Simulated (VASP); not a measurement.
# BeTe (R3m) in VASP: dielectric tensor with r2SCAN

Aim: the dielectric tensor of BeTe with r2SCAN.

All numbers are computed with VASP 6.6.1; they aren't measurements. Logs are shortened: lines on timing, memory, paths and dates and some standing lists are left out, and cuts for length are marked.

## Step 1: The cell of the first run

It takes space group R3m (No. 160, trigonal). Conventional cell: a = 3.840 Å, b = 3.840 Å, c = 9.953 Å, α = 90.00°, β = 90.00°, γ = 120.00°. Within 3.1 Å of Be (site symmetry 3m) lie 4 Te at 2.38 to 2.44 Å. Te (site symmetry 3m) has 4 Be at 2.38 to 2.44 Å within 3.1 Å.

## Step 2: Dielectric tensor, r2SCAN (epitaxial 111 strain -4.0%)

INCAR

```
SYSTEM = BeTe
  PREC = Accurate
  ENCUT = 520
  EDIFF = 1E-8
  ISMEAR = 0
  SIGMA = 0.01
  LREAL = .FALSE.
  LASPH = .TRUE.
  NELM = 80
  ALGO = Normal
  ISIF = 2
  LWAVE = .FALSE.
  LCHARG = .FALSE.
  METAGGA = R2SCAN
  LMIXTAU = .TRUE.
  LCALCEPS = .TRUE.
```

KPOINTS

```
Automatic mesh
0
G
  6 6 6
  0 0 0
```

POSCAR

```
BeTe
1.0
    0.1051982663      2.8206769467      2.8206769467
    2.8206769467      0.1051982663      2.8206769467
    2.8206769467      2.8206769467      0.1051982663
Be Te
1 1
Direct
    0.0023134397      0.0023134397      0.0023134397
    0.2476865603      0.2476865603      0.2476865603
```

Potentials or basis: VASP PAW PBE potentials, release 64 (Be, Te).

The run is started by

```sh
$ cat potpaw_PBE.64/Be/POTCAR potpaw_PBE.64/Te/POTCAR > POTCAR
$ mpirun -np 1 vasp_std > vasp.out
```

OUTCAR:

```text
SYSTEM = BeTe
   PREC = Accurate
   ENCUT = 520
   EDIFF = 1E-8
   ISMEAR = 0
   LREAL = .FALSE.
   LASPH = .TRUE.
   NELM = 80
   ISIF = 2
   METAGGA = R2SCAN

 ion  position               nearest neighbor table
   1  0.002  0.002  0.002-   2 2.38   2 2.38   2 2.38   2 2.44
   2  0.248  0.248  0.248-   1 2.38   1 2.38   1 2.38   1 2.44

  LATTYP: Found a trigonal (rhomboedric) cell.
 ALAT       =     3.9904264873
 COS(alpha) =     0.5369219820

  Lattice vectors:

 A1 = (   0.1051982663,   2.8206769467,   2.8206769467)
 A2 = (   2.8206769467,   0.1051982663,   2.8206769467)
 A3 = (   2.8206769467,   2.8206769467,   0.1051982663)

Analysis of symmetry for initial positions (statically):
=====================================================================
 Subroutine PRICEL returns:
 Original cell was already a primitive cell.

 Routine SETGRP: Setting up the symmetry group for a
 trigonal (rhombohedral) supercell.

 Subroutine GETGRP returns: Found  6 space group operations
 (whereof  6 operations were pure point group operations)
 out of a pool of 12 trial point group operations.

The static configuration has the point symmetry C_3v.

Analysis of symmetry for dynamics (positions and initial velocities):
=====================================================================
 Subroutine PRICEL returns:
 Original cell was already a primitive cell.

 Routine SETGRP: Setting up the symmetry group for a
 trigonal (rhombohedral) supercell.

 Subroutine GETGRP returns: Found  6 space group operations
 (whereof  6 operations were pure point group operations)
 out of a pool of 12 trial point group operations.

The dynamic configuration has the point symmetry C_3v.

 Subroutine INISYM returns: Found  6 space group operations
 (whereof  6 operations are pure point group operations),
 and found     1 'primitive' translations

----------------------------------------------------------------------------------------

                                     Primitive cell

  volume of cell :      42.3741

  direct lattice vectors                    reciprocal lattice vectors
     0.105198266  2.820676947  2.820676947    -0.187500336  0.180758862  0.180758862
     2.820676947  0.105198266  2.820676947     0.180758862 -0.187500336  0.180758862
     2.820676947  2.820676947  0.105198266     0.180758862  0.180758862 -0.187500336

  length of vectors
     3.990426487  3.990426487  3.990426487     0.317023514  0.317023514  0.317023514
[... 130 lines left out ...]

 E-fermi :   5.7972     XC(G=0):  -9.7002

 val. band max:        5.7537811618   @ k =   0.0000   0.0000   0.0000
 cond. band min:   10000.0000000000   @ k =   0.0000   0.0000   0.0000
 fundamental gap:   9994.2462188382
 Fermi energy:         5.7972242533

 k-point     1 :       0.0000    0.0000    0.0000
  band No.  band energies     occupation
      1      -7.6133      2.00000
      2       5.1711      2.00000
      3       5.7532      2.00000
      4       5.7538      2.00000
      5   10000.0000      0.00000
      6   10000.0000      0.00000
      7   10000.0000      0.00000
      8   10000.0000      0.00000
[... 243 lines left out ...]
 k-point    24 :      -0.3333    0.5000    0.1667
  band No.  band energies     occupation
      1      -5.3933      2.00000
      2       0.2824      2.00000
      3       1.7569      2.00000
      4       2.1616      2.00000
      5   10000.0000      0.00000
      6   10000.0000      0.00000
      7   10000.0000      0.00000
      8   10000.0000      0.00000

 [... further k-points ...]

------------------------ aborting loop because EDIFF is reached ----------------------------------------

            Ionic dipole moment: p[ion]=(     8.56665     8.56665     8.56665 ) |e| Angst

 Total electronic dipole moment: p[elc]=(     0.05156     0.05156     0.06529 ) |e| Angst

 MACROSCOPIC STATIC DIELECTRIC TENSOR (including local field effects)
 ------------------------------------------------------
           6.954679     0.091167     0.091167
           0.091167     6.954679     0.091167
           0.091167     0.091167     6.954679
 ------------------------------------------------------

 PIEZOELECTRIC TENSOR (including local field effects) (e Angst)
          XX          YY          ZZ          XY          YZ          ZX
  --------------------------------------------------------------------------------
  x     0.06833    -0.07920    -0.07920    -0.04925    -1.27681    -0.04925
  y    -0.07920     0.06833    -0.07920    -0.04925    -0.04925    -1.27681
  z    -0.07920    -0.07920     0.06833    -1.27681    -0.04925    -0.04925

 PIEZOELECTRIC TENSOR (including local field effects) (C/m^2)
          XX          YY          ZZ          XY          YZ          ZX
  --------------------------------------------------------------------------------
  x     0.02584    -0.02995    -0.02995    -0.01862    -0.48277    -0.01862
  y    -0.02995     0.02584    -0.02995    -0.01862    -0.01862    -0.48277
  z    -0.02995    -0.02995     0.02584    -0.48277    -0.01862    -0.01862

 BORN EFFECTIVE CHARGES (including local field effects) (in |e|, cummulative output)
 ---------------------------------------------------------------------------------
 ion    1
    1     1.30660     0.06896     0.06896
    2     0.06896     1.30660     0.06896
    3     0.06896     0.06896     1.30660
 ion    2
    1    -1.30660    -0.06896    -0.06896
    2    -0.06896    -1.30660    -0.06896
    3    -0.06896    -0.06896    -1.30660

  FORCE on cell =-STRESS in cart. coord.  units (eV):
  Direction    XX          YY          ZZ          XY          YZ          ZX
  --------------------------------------------------------------------------------------
  -------------------------------------------------------------------------------------
  Total        1.2771357      1.2771357      1.2771357     -0.6024587     -0.6024587     -0.6024587
  in kB       48.2889180     48.2889180     48.2889180    -22.7791596    -22.7791596    -22.7791596
  external PRESSURE =      48.2889180 kB  Pullay stress =       0.0000000 kB

 VOLUME and BASIS-vectors are now :
 -----------------------------------------------------------------------------
  energy-cutoff  :      520.00
  volume of cell :       42.37
      direct lattice vectors                 reciprocal lattice vectors
     0.105198266  2.820676947  2.820676947    -0.187500336  0.180758862  0.180758862
     2.820676947  0.105198266  2.820676947     0.180758862 -0.187500336  0.180758862
     2.820676947  2.820676947  0.105198266     0.180758862  0.180758862 -0.187500336

 POSITION                                       TOTAL-FORCE (eV/Angst)
 -----------------------------------------------------------------------------------
      0.01329      0.01329      0.01329         0.002305      0.002305      0.002305
      1.42334      1.42334      1.42334        -0.002305     -0.002305     -0.002305
 -----------------------------------------------------------------------------------
    total drift:                                0.000019      0.000019      0.000019

  FREE ENERGIE OF THE ION-ELECTRON SYSTEM (eV)
  ---------------------------------------------------
  free  energy   TOTEN  =       -30.6040730868 eV

  energy  without entropy=      -30.6040730868  energy(sigma->0) =      -30.60407309
```

stdout:

```text
POSCAR found type information on POSCAR BeTe
 POSCAR found :  2 types and       2 ions
 scaLAPACK will be used
 -----------------------------------------------------------------------------
|                                                                             |
[... 105 lines left out ...]
 p_tot=(  0.862E+01  0.862E+01  0.863E+01 )
dp_tot=(  0.215E-03  0.215E-03  0.140E-01 )  diag[e(oo)]=(    ---      ---    6.98378 )
 p_tot=(  0.862E+01  0.862E+01  0.863E+01 )
dp_tot=(  0.214E-03  0.214E-03  0.140E-01 )  diag[e(oo)]=(    ---      ---    6.96573 )
 final diagonalization full
 p_tot=(  0.862E+01  0.862E+01  0.863E+01 )
dp_tot=(  0.214E-03  0.214E-03  0.139E-01 )  diag[e(oo)]=(    ---      ---    6.95470 )
```

It took 16 min on 1 thread of Oxide Virtual Turin-like, shared host; peak memory 0.24 GiB.

What came out:

```
Band gap on the k mesh                  : 1.90 eV (least direct gap 3.19 eV)
Electronic dielectric tensor (diagonal) : 6.95
Born charges (mean of the diagonal)     : Be +1.31; Te -1.31 e
```

Electronic dielectric tensor:
```
6.95 0.09 0.09
0.09 6.95 0.09
0.09 0.09 6.95
```

Born effective charge tensors (e):
atom 1, Be
```
1.31 0.07 0.07
0.07 1.31 0.07
0.07 0.07 1.31
```
atom 2, Te
```
-1.31 -0.07 -0.07
-0.07 -1.31 -0.07
-0.07 -0.07 -1.31
```

Dipole moments of the cell (e·Å, modulo the quantum): ionic 8.567, 8.567, 8.567; electronic 0.052, 0.052, 0.065

Caveat: the cell differs from its parent crystal (epitaxial 111 strain -4.0%); the PAW data sets were made with another functional, which shifts forces and pressure a little; spin-orbit coupling is left out, which moves the levels of the heavy elements.

The gap in the log of VASP goes by the Fermi energy; the results here count the filled bands.